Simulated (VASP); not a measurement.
# Li2S (Fm-3m) in VASP: notebook, part 2 of 2

VASP 6.6.1. Earlier steps stand in the parts before.

## (3) Elastic constants, PBEsol

This run uses another cell than the first one, of 12.70 Å³/atom.

File INCAR:

```
PREC = Accurate
ENCUT = 750
EDIFF = 1E-8
ISMEAR = 0
SIGMA = 0.01
LREAL = F
LASPH = T
NELM = 120
ALGO = Normal
ISIF = 3
LWAVE = F
LCHARG = T
GGA = PS
NBANDS = 13
IBRION = 6
NFREE = 2
POTIM = 0.015
NSW = 1
GGA_COMPAT = F
```

File KPOINTS:

```
Automatic mesh
0
Gamma
  8 8 8
```

File POSCAR:

```
Li2S
1.0
    0.0000000000      2.6710725850      2.6710725850
    2.6710725850      0.0000000000      2.6710725850
    2.6710725850      2.6710725850      0.0000000000
Li S
2 1
Direct
    0.2500000000      0.2500000000      0.2500000000
    0.7500000000      0.7500000000      0.7500000000
    0.0000000000      0.0000000000      0.0000000000
```

Potentials or basis: VASP PAW PBE potentials, release 64 (Li_sv, S).

Command:

```bash
$ cat potpaw_PBE.64/Li_sv/POTCAR potpaw_PBE.64/S/POTCAR > POTCAR
$ mpirun -np 1 vasp_std > vasp.out
```

OUTCAR:

```text
PREC = Accurate
   ENCUT = 750
   EDIFF = 1E-8
   ISMEAR = 0
   LREAL = F
   LASPH = T
   NELM = 120
   ISIF = 3
   GGA = PS
   IBRION = 6
   NFREE = 2
   POTIM = 0.015
   NSW = 1

 ion  position               nearest neighbor table
   1  0.250  0.250  0.250-   3 2.31   3 2.31   3 2.31   3 2.31
   2  0.750  0.750  0.750-   3 2.31   3 2.31   3 2.31   3 2.31
   3  0.000  0.000  0.000-   2 2.31   2 2.31   2 2.31   1 2.31   1 2.31   1 2.31   2 2.31   1 2.31

  LATTYP: Found a face centered cubic cell.
 ALAT       =     5.3421451700

  Lattice vectors:

 A1 = (   0.0000000000,   2.6710725850,   2.6710725850)
 A2 = (   2.6710725850,   0.0000000000,   2.6710725850)
 A3 = (   2.6710725850,   2.6710725850,   0.0000000000)

Analysis of symmetry for initial positions (statically):
=====================================================================
 Subroutine PRICEL returns:
 Original cell was already a primitive cell.

 Routine SETGRP: Setting up the symmetry group for a
 face centered cubic supercell.

 Subroutine GETGRP returns: Found 48 space group operations
 (whereof 48 operations were pure point group operations)
 out of a pool of 48 trial point group operations.

The static configuration has the point symmetry O_h .

Analysis of symmetry for dynamics (positions and initial velocities):
=====================================================================
 Subroutine PRICEL returns:
 Original cell was already a primitive cell.

 Routine SETGRP: Setting up the symmetry group for a
 face centered cubic supercell.

 Subroutine GETGRP returns: Found 48 space group operations
 (whereof 48 operations were pure point group operations)
 out of a pool of 48 trial point group operations.

The dynamic configuration has the point symmetry O_h .

 Subroutine INISYM returns: Found 48 space group operations
 (whereof 48 operations are pure point group operations),
 and found     1 'primitive' translations

----------------------------------------------------------------------------------------

                                     Primitive cell

  volume of cell :      38.1142

  direct lattice vectors                    reciprocal lattice vectors
     0.000000000  2.671072585  2.671072585    -0.187190720  0.187190720  0.187190720
     2.671072585  0.000000000  2.671072585     0.187190720 -0.187190720  0.187190720
     2.671072585  2.671072585  0.000000000     0.187190720  0.187190720 -0.187190720

  length of vectors
     3.777467076  3.777467076  3.777467076     0.324223838  0.324223838  0.324223838

  position of ions in fractional coordinates (direct lattice)
     0.250000000  0.250000000  0.250000000
     0.750000000  0.750000000  0.750000000
     0.000000000  0.000000000  0.000000000
[... 319 lines left out ...]
  ext. energy  EPLUGINS =         0.00000000
  ---------------------------------------------------
  free energy    TOTEN  =       -12.17692513 eV

  energy without entropy =      -12.17692513  energy(sigma->0) =      -12.17692513

 E-fermi :   2.8860     XC(G=0):  -9.3964

 val. band max:        2.7490002880   @ k =   0.0000   0.0000   0.0000
 cond. band min:       5.7704920467   @ k =   0.5000   0.5000   0.0000
 fundamental gap:      3.0214917588
 Fermi energy:         2.8859560942

 k-point     1 :       0.0000    0.0000    0.0000
  band No.  band energies     occupation
      1     -40.4849      2.00000
      2     -40.3892      2.00000
      3      -8.8507      2.00000
      4       2.7481      2.00000
      5       2.7481      2.00000
      6       2.7490      2.00000
      7       7.9085      0.00000
      8       8.9119      0.00000
      9       8.9123      0.00000
     10       8.9123      0.00000
     11      14.3726      0.00000
     12      14.3743      0.00000
     13      15.9671      0.00000
[... 354 lines left out ...]
  band No.  band energies     occupation
      1     -40.4341      2.00000
      2     -40.4340      2.00000
      3      -8.1507      2.00000
      4      -0.5294      2.00000
      5       1.1678      2.00000
      6       1.5341      2.00000
      7       8.6658      0.00000
      8       9.8621      0.00000
      9      11.7820      0.00000
     10      12.4733      0.00000
     11      13.8751      0.00000
     12      15.4901      0.00000
     13      17.2499      0.00000

 [... further k-points ...]

------------------------ aborting loop because EDIFF is reached ----------------------------------------

  FORCE on cell =-STRESS in cart. coord.  units (eV):
  Direction    XX          YY          ZZ          XY          YZ          ZX
  --------------------------------------------------------------------------------------
  -------------------------------------------------------------------------------------
  Total        2.3973884      2.4001253      2.4001253     -0.0000000      0.0000000     -0.0000000
  in kB      100.7771130    100.8921617    100.8921617     -0.0000000      0.0000000     -0.0000000
  external PRESSURE =     100.8538122 kB  Pullay stress =       0.0000000 kB
[... 18 lines left out ...]
  FREE ENERGIE OF THE ION-ELECTRON SYSTEM (eV)
  ---------------------------------------------------
  free  energy   TOTEN  =       -12.1769251299 eV

  energy  without entropy=      -12.1769251299  energy(sigma->0) =      -12.17692513

 INTERNAL STRAIN TENSORS FROM STRAINED CELLS
 ============================================

 INTERNAL STRAIN TENSOR FOR ION    1 for displacements in x,y,z  (eV/Angst):
          X           Y           Z          XY          YZ          ZX
  --------------------------------------------------------------------------------
  x    -0.00000    -0.00000    -0.00000    -0.00000    -3.69848     0.00000
  y    -0.00000     0.00000    -0.00000    -0.00000    -0.00000    -3.69815
  z     0.00000    -0.00000    -0.00000    -3.69778     0.00000     0.00000

 INTERNAL STRAIN TENSORS FROM DISPLACED ATOMS
 ============================================

 INTERNAL STRAIN TENSOR FOR ION    1 for displacements in x,y,z  (eV/Angst):
          X           Y           Z          XY          YZ          ZX
  --------------------------------------------------------------------------------
  x    -0.00000     0.00000     0.00000     0.00000    -3.69734     0.00000
  y     0.00000    -0.00000     0.00000     0.00000     0.00000    -3.69734
  z     0.00000     0.00000    -0.00000    -3.69734     0.00000     0.00000

 INTERNAL STRAIN TENSOR FOR ION    3 for displacements in x,y,z  (eV/Angst):
          X           Y           Z          XY          YZ          ZX
  --------------------------------------------------------------------------------
  x     0.00000     0.00000     0.00000     0.00000     0.00000     0.00000
  y     0.00000     0.00000     0.00000     0.00000     0.00000     0.00000
  z     0.00000     0.00000     0.00000     0.00000     0.00000     0.00000

 Eigenvectors and eigenvalues of the dynamical matrix
 ----------------------------------------------------

   1 f  =   14.211399 THz    89.292855 2PiTHz  474.041254 cm-1    58.773598 meV
             X         Y         Z           dx          dy          dz
      1.335536  1.335536  1.335536    -0.027935   -0.363589    0.605824
      4.006609  4.006609  4.006609     0.027935    0.363589   -0.605824
      0.000000  0.000000  0.000000    -0.000000    0.000000    0.000000
[... 43 lines left out ...]
   9 f/i=    0.002808 THz     0.017645 2PiTHz    0.093674 cm-1     0.011614 meV
             X         Y         Z           dx          dy          dz
      1.335536  1.335536  1.335536    -0.118411    0.332235    0.166740
      4.006609  4.006609  4.006609    -0.118411    0.332235    0.166740
      0.000000  0.000000  0.000000    -0.253138    0.710249    0.356455

--------------------------------------------------------------------------------------------------------

 ELASTIC MODULI CONTR FROM IONIC RELAXATION (kBar)
 Direction    XX          YY          ZZ          XY          YZ          ZX
 --------------------------------------------------------------------------------
 XX          -0.0000      0.0000      0.0000      0.0000     -0.0000      0.0000
 YY           0.0000     -0.0000      0.0000      0.0000      0.0000     -0.0000
 ZZ           0.0000      0.0000     -0.0000     -0.0000      0.0000      0.0000
 XY           0.0000      0.0000     -0.0000   -198.4001      0.0000     -0.0000
 YZ          -0.0000      0.0000      0.0000      0.0000   -198.4001     -0.0000
 ZX           0.0000     -0.0000      0.0000     -0.0000     -0.0000   -198.4001
 --------------------------------------------------------------------------------

 TOTAL ELASTIC MODULI (kBar)
 Direction    XX          YY          ZZ          XY          YZ          ZX
 --------------------------------------------------------------------------------
 XX        1178.7302    450.3694    450.3694     -0.0000      0.0000     -0.0000
 YY         450.3694   1178.7302    450.3694      0.0000     -0.0000     -0.0000
 ZZ         450.3694    450.3694   1178.7302      0.0000      0.0000      0.0000
 XY          -0.0000      0.0000      0.0000    463.7939      0.0000     -0.0000
 YZ           0.0000     -0.0000      0.0000      0.0000    463.7939     -0.0000
 ZX          -0.0000     -0.0000      0.0000     -0.0000     -0.0000    463.7939
 --------------------------------------------------------------------------------
```

It took 30 min on 1 thread of Oxide Virtual Turin-like, shared host; peak memory 0.32 GiB.

What came out:

- Elastic constants C11, C12, C44: 128, 55, 46 GPa
- Voigt bulk modulus: 79 GPa
- Highest phonon frequency at Γ, LO-TO splitting left out: 474 cm⁻¹

Phonon frequencies in cm⁻¹ (negative: imaginary):
| q point | frequencies |
| --- | --- |
| (0.000, 0.000, 0.000) | 0 0 0 446 446 446 474 474 474 |

Elastic tensor in Voigt notation (GPa, in the Cartesian axes of the cell as first typed):
```
128  55  55   0   0   0
 55 128  55   0   0   0
 55  55 128   0   0   0
  0   0   0  46   0   0
  0   0   0   0  46   0
  0   0   0   0   0  46
```

Clamped-ion elastic tensor (GPa):
```
128  55  55   0   0   0
 55 128  55   0   0   0
 55  55 128   0   0   0
  0   0   0  66   0   0
  0   0   0   0  66   0
  0   0   0   0   0  66
```

On the elastic constants: the cell is under a pressure of 10.1 GPa, the mean of the first three numbers on OUTCAR's first "in kB" line. That line isn't among those quoted here. VASP's IBRION = 6 tables leave the pressure out of the nine constants of the upper-left block (C11, C12, …, C33). This is a convention, and it matters only for a stressed cell: the moduli and the test of stability need the slopes of stress against strain, which include it. So 10.1 GPa was added to those nine, and the others, such as C44, are unchanged. That makes C11 128 GPa in place of 118, and the Voigt bulk modulus 79 GPa in place of 69. The table in the OUTCAR excerpt is as VASP printed it.

Caveat: the cell is under stress, which shifts elastic constants; the PAW data sets were made with another functional, which shifts forces and pressure a little.

## (4) Elastic constants, PBEsol

This run uses another cell than the first one, of 13.24 Å³/atom.

File INCAR:

```
SYSTEM = Li2S
PREC = Accurate
ENCUT = 750
EDIFF = 1E-8
ISMEAR = 0
SIGMA = 0.01
LREAL = .False.
LASPH = .True.
NELM = 120
ALGO = Normal
ISIF = 3
LWAVE = .False.
LCHARG = .True.
GGA = PS
NBANDS = 13
IBRION = 6
NFREE = 2
POTIM = 0.015
NSW = 1
GGA_COMPAT = .False.
```

File KPOINTS:

```
regular mesh
0
Gamma
  8 8 8
  0 0 0
```

File POSCAR:

```
Li2S
1.0
    0.0000000000      2.7081260283      2.7081260283
    2.7081260283      0.0000000000      2.7081260283
    2.7081260283      2.7081260283      0.0000000000
Li S
2 1
Direct
    0.2500000000      0.2500000000      0.2500000000
    0.7500000000      0.7500000000      0.7500000000
    0.0000000000      0.0000000000      0.0000000000
```

Command:

```bash
$ cat potpaw_PBE.64/Li_sv/POTCAR potpaw_PBE.64/S/POTCAR > POTCAR
$ mpirun -np 1 vasp_std > vasp.out
```

Wall time 31 min (1 thread of Oxide Virtual Turin-like, shared host); peak memory 0.32 GiB.

Results (log left out):

* Elastic constants C11, C12, C44: 117, 45, 44 GPa
* Voigt bulk modulus: 69 GPa
* Highest phonon frequency at Γ, LO-TO splitting left out: 451 cm⁻¹

Phonon frequencies in cm⁻¹ (negative: imaginary):
| q point | frequencies |
| --- | --- |
| (0.000, 0.000, 0.000) | 0 0 0 418 418 418 451 451 451 |

Elastic tensor in Voigt notation (GPa, in the Cartesian axes of the cell as first typed):
```
117  45  45   0   0   0
 45 117  45   0   0   0
 45  45 117   0   0   0
  0   0   0  44   0   0
  0   0   0   0  44   0
  0   0   0   0   0  44
```

Clamped-ion elastic tensor (GPa):
```
117  45  45   0   0   0
 45 117  45   0   0   0
 45  45 117   0   0   0
  0   0   0  58   0   0
  0   0   0   0  58   0
  0   0   0   0   0  58
```

On the elastic constants: here the cell is under a pressure of 7.0 GPa, so 7.0 GPa was added to the nine constants of the upper-left block (C11, C12, …, C33). That makes C11 117 GPa in place of 109, and the Voigt bulk modulus 69 GPa in place of 62.

Caveat: the cell is under stress, which shifts elastic constants; the PAW data sets were made with another functional, which shifts forces and pressure a little.
